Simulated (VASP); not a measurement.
# MoS2 in VASP: notebook

MoS2 is run at these levels: PBE+D3(BJ); tasks: single point.

Everything below comes from runs of VASP 6.6.1. Logs are shortened: lines on timing, memory, paths and dates and some standing lists are left out, and cuts for length are marked.

## Step 1: The cell of the first run

The cell holds a slab with vacuum, 3 atoms: a = 3.239 Å, b = 3.239 Å, c = 32.000 Å, α = 90.00°, β = 90.00°, γ = 120.00°.

## Step 2: Single point, PBE+D3(BJ)

Input file INCAR:

```
PREC     = Accurate       # precision mode
ENCUT    = 400            # plane-wave cutoff, eV
EDIFF    = 1E-6           # SCF threshold, eV
ISMEAR   = 0              # smearing method
SIGMA    = 0.1            # smearing width, eV
LREAL    = F              # projectors in reciprocal space
LASPH    = T              # aspherical terms in the spheres
NELM     = 120            # most SCF steps
ALGO     = Normal         # electronic algorithm
ISIF     = 2              # what is computed and relaxed
LWAVE    = F              # write WAVECAR
LCHARG   = T              # write CHGCAR
LDIPOL   = T            
IDIPOL   = 3            
DIPOL    = 0.5 0.5 0.500
GGA      = PE             # functional
IVDW     = 12             # dispersion correction
LELF     = T              # ELF
LVHAR    = T            
LVACPOTAV= T            
NBANDS   = 20             # bands
GGA_COMPAT= F            
NELMDL   = -8
```

Input file KPOINTS:

```
Automatic mesh
0
Gamma
  15 15 1
```

Input file POSCAR:

```
MoS2
1.0
    3.2390000000      0.0000000000      0.0000000000
   -1.6195000000      2.8050562829      0.0000000000
    0.0000000000      0.0000000000     32.0000000000
Mo S
1 2
Direct
    0.0000000000      0.0000000000      0.5000000000
    0.3333333333      0.6666666667      0.5513906250
    0.6666666667      0.3333333333      0.4486093750
```

Potentials or basis: VASP PAW PBE potentials, release 64 (Mo_sv, S).

Launch:

```bash
> cat potpaw_PBE.64/Mo_sv/POTCAR potpaw_PBE.64/S/POTCAR > POTCAR
> mpirun -np 1 vasp_std > vasp.out
```

OUTCAR:

```text
PREC = Accurate
   ENCUT = 400
   EDIFF = 1E-6
   ISMEAR = 0
   LREAL = F
   LASPH = T
   NELM = 120
   ISIF = 2
   GGA = PE
   IVDW = 12
   NELMDL = -8
 IVDW          = 12

 ion  position               nearest neighbor table
   1  0.000  0.000  0.500-   2 2.49   3 2.49   3 2.49   2 2.49   3 2.49   2 2.49
   2  0.333  0.667  0.551-   1 2.49   1 2.49   1 2.49
   3  0.667  0.333  0.449-   1 2.49   1 2.49   1 2.49

  LATTYP: Found a hexagonal cell.
 ALAT       =     3.2390000000
 C/A-ratio  =     9.8795924668

  Lattice vectors:

 A1 = (   3.2390000000,   0.0000000000,   0.0000000000)
 A2 = (  -1.6195000000,   2.8050562829,   0.0000000000)
 A3 = (   0.0000000000,   0.0000000000,  32.0000000000)

Analysis of symmetry for initial positions (statically):
=====================================================================
 Subroutine PRICEL returns:
 Original cell was already a primitive cell.

 Routine SETGRP: Setting up the symmetry group for a
 hexagonal supercell.

 Subroutine GETGRP returns: Found 12 space group operations
 (whereof 12 operations were pure point group operations)
 out of a pool of 24 trial point group operations.

The static configuration has the point symmetry D_3d.

Analysis of symmetry for dynamics (positions and initial velocities):
=====================================================================
 Subroutine PRICEL returns:
 Original cell was already a primitive cell.

 Routine SETGRP: Setting up the symmetry group for a
 hexagonal supercell.

 Subroutine GETGRP returns: Found 12 space group operations
 (whereof 12 operations were pure point group operations)
 out of a pool of 24 trial point group operations.

The dynamic configuration has the point symmetry D_3d.

 Subroutine INISYM returns: Found 12 space group operations
 (whereof 12 operations are pure point group operations),
 and found     1 'primitive' translations

----------------------------------------------------------------------------------------

                                     Primitive cell

  volume of cell :     290.7385

  direct lattice vectors                    reciprocal lattice vectors
     3.239000000  0.000000000  0.000000000     0.308737265  0.178249543  0.000000000
    -1.619500000  2.805056283  0.000000000     0.000000000  0.356499086  0.000000000
     0.000000000  0.000000000 32.000000000     0.000000000  0.000000000  0.031250000

  length of vectors
     3.239000000  3.239000000 32.000000000     0.356499086  0.356499086  0.031250000

  position of ions in fractional coordinates (direct lattice)
     0.000000000  0.000000000  0.500000000
     0.333333333  0.666666667  0.551390625
     0.666666667  0.333333333  0.448609375

  ion indices of the primitive-cell ions
   primitive index   ion index
                 1           1
                 2           2
                 3           3

----------------------------------------------------------------------------------------

 KPOINTS: Automatic mesh

Automatic generation of k-mesh.
 Grid dimensions read from file:
 generate k-points for:   15   15    1

 Generating k-lattice:

  Cartesian coordinates                     Fractional coordinates (reciprocal lattice)
     0.020582484  0.011883303  0.000000000     0.066666667  0.000000000  0.000000000
     0.000000000  0.023766606  0.000000000     0.000000000  0.066666667  0.000000000
     0.000000000  0.000000000  0.031250000     0.000000000  0.000000000  1.000000000

  Length of vectors
     0.023766606  0.023766606  0.031250000

  Shift w.r.t. Gamma in fractional coordinates (k-lattice)
     0.000000000  0.000000000  0.000000000

 Subroutine IBZKPT returns following result:
 ===========================================

 Found     27 irreducible k-points:

 Following reciprocal coordinates:
            Coordinates               Weight
  0.000000  0.000000  0.000000      1.000000
  0.066667  0.000000  0.000000      6.000000
  0.133333  0.000000  0.000000      6.000000
  0.200000  0.000000  0.000000      6.000000
  0.266667  0.000000  0.000000      6.000000
  0.333333  0.000000  0.000000      6.000000
[... 16 lines left out ...]
  0.333333  0.200000  0.000000     12.000000
  0.400000  0.200000  0.000000      6.000000
 [... further k-points ...]
   k-points           NKPTS =     27   k-points in BZ     NKDIM =     27   number of bands    NBANDS=     20
   number of dos      NEDOS =    301   number of ions     NIONS =      3
   total plane-waves  NPLWV = 120960
   dimension x,y,z NGX =    24 NGY =   24 NGZ =  210
   dimension x,y,z NGXF=    48 NGYF=   48 NGZF=  420
   ions per type =               1   2
   NGX,Y,Z   is equivalent  to a cutoff of  12.32, 12.32, 10.91 a.u.
   NGXF,Y,Z  is equivalent  to a cutoff of  24.64, 24.64, 21.82 a.u.
 SYSTEM =  unknown system
   PREC   = accura    normal or accurate (medium, high low for compatibility)
   ISTART =      0    job   : 0-new  1-cont  2-samecut
   ICHARG =      2    charge: 1-file 2-atom 10-const
   ISPIN  =      1    spin polarized calculation?
   LNONCOLLINEAR =      F non collinear calculations
   LSORBIT =      F    spin-orbit coupling
   LASPH  =      T    aspherical Exc in radial PAW
   ENCUT  =  400.0 eV  29.40 Ry    5.42 a.u.   5.28  5.28 52.18*2*pi/ulx,y,z
   NELM   =    120;   NELMIN=  2; NELMDL= -8     # of ELM steps
   EDIFF  = 0.1E-05   stopping-criterion for ELM
   LREAL  =      F    real-space projection
   EDIFFG = 0.1E-04   stopping-criterion for IOM
   NSW    =      0    number of steps for IOM
   IBRION =     -1    ionic relax: 0-MD 1-quasi-New 2-CG
   NFREE  =      0    steps in history (QN), initial steepest desc. (CG)
   ISIF   =      2    stress and relaxation
   ISYM   =      2    0-nonsym 1-usesym 2-fastsym
   POTIM  = 0.5000    time-step for ionic-motion
   TEBEG  =    0.0;   TEEND  =   0.0 temperature during run
   PSTRESS=    0.0 pullay stress
   NELECT =      26.0000    total number of electrons
   NUPDOWN=      -1.0000    fix difference up-down
   EMIN   =  10.00;   EMAX   =-10.00  energy-range for DOS
   EFERMI =   0.00;   METHOD = LEGACY
   ISMEAR =     0;   SIGMA  =   0.10  broadening in eV -4-tet -1-fermi 0-gaus
   EFERMI_NEDOS =   21; number of points for ismear=-14 and -15
   IALGO  =     38    algorithm
   IMIX   =      4    mixing-type and parameters
     AMIX     =   0.40;   BMIX     =  1.00
     AMIX_MAG =   1.60;   BMIX_MAG =  1.00
  volume/ion in A,a.u.               =      96.91       654.00
  Fermi-wavevector in a.u.,A,eV,Ry     =   0.732091  1.383452  7.292142  0.535957
  Thomas-Fermi vector in A             =   1.824469
   LORBIT       =      0    0 simple, 1 ext, 2 COOP (PROOUT), +10 PAW based schemes
   GGA     = PE    functional components
   LHFCALC =     F    Hartree Fock is set to
   AEXX    =    0.0000 exact exchange contribution
   IVDW    =    12    specifies the selected vdW correction
   LEPSILON=     F    determine dielectric tensor
   LRPA    =     F    only Hartree local field effects (RPA)
 non-spin polarized calculation
 Gauss-broadening in eV      SIGMA  =   0.10
  energy-cutoff  :      400.00
  volume of cell :      290.74
 maximum number of plane-waves:      5319
 NGX is ok and might be reduce to    24
   NGX = 11   NGY = 11   NGZ =105

 dipolmoment           0.000000      0.000000      0.000000 electrons x Angstroem

 number of electron      26.0000002 magnetization

 dipolmoment           0.000000      0.000000     -0.000000 electrons x Angstroem

 Free energy of the ion-electron system (eV)
  ---------------------------------------------------
  ext. energy  EPLUGINS =         0.00000000
  ---------------------------------------------------
  free energy    TOTEN  =       -20.90314089 eV

  energy without entropy =      -20.89224636  energy(sigma->0) =      -20.89769362

 E-fermi :  -2.7902     XC(G=0):  -2.4185

 val. band max:       -2.8080342132   @ k =   0.2000   0.2000   0.0000
 cond. band min:      -2.7764571844   @ k =   0.3333   0.2667   0.0000
 fundamental gap:      0.0315770288
 Fermi energy:        -2.7901603034

 k-point     1 :       0.0000    0.0000    0.0000
  band No.  band energies     occupation
      1     -64.6448      2.00000
      2     -38.6425      2.00000
      3     -38.6148      2.00000
      4     -38.6148      2.00000
      5     -17.1948      2.00000
      6     -16.2509      2.00000
[... 12 lines left out ...]
     19       1.9546      0.00000
     20       2.3982      0.00000

 k-point     2 :       0.0667    0.0000    0.0000
  band No.  band energies     occupation
      1     -64.6436      2.00000
      2     -38.6401      2.00000
      3     -38.6280      2.00000
      4     -38.6180      2.00000
      5     -17.1321      2.00000
      6     -16.2262      2.00000
[... 12 lines left out ...]
     19       2.0478      0.00000
     20       2.4860      0.00000

 k-point     3 :       0.1333    0.0000    0.0000
  band No.  band energies     occupation
      1     -64.6401      2.00000
      2     -38.6644      2.00000
      3     -38.6333      2.00000
      4     -38.6266      2.00000
      5     -16.9498      2.00000
      6     -16.1547      2.00000
[... 12 lines left out ...]
     19       2.3193      0.00000
     20       2.7449      0.00000

 k-point     4 :       0.2000    0.0000    0.0000
  band No.  band energies     occupation
      1     -64.6350      2.00000
      2     -38.7174      2.00000
      3     -38.6391      2.00000
      4     -38.6232      2.00000
      5     -16.6667      2.00000
      6     -16.0427      2.00000
[... 429 lines left out ...]
 k-point    23 :       0.3333    0.2000    0.0000
  band No.  band energies     occupation
      1     -64.6151      2.00000
      2     -38.8660      2.00000
      3     -38.7407      2.00000
      4     -38.5841      2.00000
      5     -15.5407      2.00000
      6     -15.2847      2.00000
[... 12 lines left out ...]
     19       3.8914      0.00000
     20       5.0713      0.00000

 k-point    24 :       0.4000    0.2000    0.0000
  band No.  band energies     occupation
      1     -64.6141      2.00000
      2     -38.8717      2.00000
      3     -38.7475      2.00000
      4     -38.5822      2.00000
      5     -15.5109      2.00000
      6     -15.1963      2.00000
[... 12 lines left out ...]
     19       3.7505      0.00000
     20       5.5685      0.00000

 [... further k-points ...]

------------------------ aborting loop because EDIFF is reached ----------------------------------------

 vacuum level on the upper side and lower side of the slab       (xc-potential included)        -0.149        -0.149

 Edisp (eV)   -0.89313

 E8    (eV) :    -0.3872

  FORCE on cell =-STRESS in cart. coord.  units (eV):
  Direction    XX          YY          ZZ          XY          YZ          ZX
  --------------------------------------------------------------------------------------
  -------------------------------------------------------------------------------------
  Total      -3.59487    -3.59487    -4.11479     0.00000     0.00000     0.00000
  in kB     -19.81030   -19.81030   -22.67544     0.00000     0.00000     0.00000
  external pressure =      -20.77 kB  Pullay stress =        0.00 kB

 VOLUME and BASIS-vectors are now :
 -----------------------------------------------------------------------------
  energy-cutoff  :      400.00
  volume of cell :      290.74
      direct lattice vectors                 reciprocal lattice vectors
     3.239000000  0.000000000  0.000000000     0.308737265  0.178249543  0.000000000
    -1.619500000  2.805056283  0.000000000     0.000000000  0.356499086  0.000000000
     0.000000000  0.000000000 32.000000000     0.000000000  0.000000000  0.031250000

 POSITION                                       TOTAL-FORCE (eV/Angst)
 -----------------------------------------------------------------------------------
      0.00000      0.00000     16.00000        -0.000000      0.000000      0.000000
     -0.00000      1.87004     17.64450         0.000000      0.000000     -1.214246
      1.61950      0.93502     14.35550         0.000000     -0.000000      1.214246
 -----------------------------------------------------------------------------------
    total drift:                               -0.000000     -0.000000     -0.000000

  FREE ENERGIE OF THE ION-ELECTRON SYSTEM (eV)
  ---------------------------------------------------
  free  energy   TOTEN  =       -21.7962757273 eV

  energy  without entropy=      -21.7853811963  energy(sigma->0) =      -21.79082846

 vacuum level on the upper side and lower side of the slab         2.370         2.370
```

Wall time 4.2 min (1 thread of Intel Xeon 8481C, shared host); peak memory 0.37 GiB.

Results:

- Free energy: -21.7963 eV
- Largest force: 1.214 eV/Å
- Band gap on the k mesh: zero (bands 13 and 14 overlap by 0.58 eV)
- Dispersion energy per atom: -0.298 eV
- Work function of the upper face: 5.16 eV
- Work function of the lower face: 5.16 eV

Forces on the atoms (eV/Å):
```
Mo   0.000  0.000  0.000
S    0.000  0.000 -1.214
S    0.000  0.000  1.214
```

(Continued in part 2 of 2.)

The gap in the log of VASP goes by the Fermi energy; the results here count the filled bands.